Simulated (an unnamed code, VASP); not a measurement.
**Two plane-wave programs on K**

```xyz
4
Lattice="4.7931 0.0000 0.0000 0.0000 8.0337 0.0000 0.0000 0.0000 7.9972" Properties=species:S:1:pos:R:3 pbc="T T T"
K     2.3965    5.4449    1.9993
K     2.3965    2.5888    5.9979
K     0.0000    1.4280    1.9993
K     0.0000    6.6056    5.9979
```

Change from the starting cell: strain along c alone, the other axes held, atoms relaxed: +4.5 %.

Alike in both runs: functional PBE; k mesh 10 × 6 × 6; occupations gaussian, width 0.1 eV; no spin polarisation.

The unnamed code relaxed the structure, and its values are those at the end. VASP's run is a single point on that final structure, the one shown.

|  | VASP | unnamed code |
| --- | --- | --- |
| version | VASP 6.6.1 | unnamed code |
| potentials or method | VASP PAW PBE potentials, release 64 (K_sv) | scalar-relativistic, plane waves, PAW |
| plane-wave cutoff (eV) | 520 | 420 |
| valence electrons in the cell | 36 | 36 |

|  | VASP | unnamed code | unnamed code less VASP |
| --- | --- | --- | --- |
| gap on the k mesh at the Fermi level (eV) | none | none | - |
| pressure (GPa) | -0.1 | -0.1 | +0.01 |

A gap of «none» marks a metal or a gap that the smearing closes. The unnamed code's warnings: stress scf threshold loose.
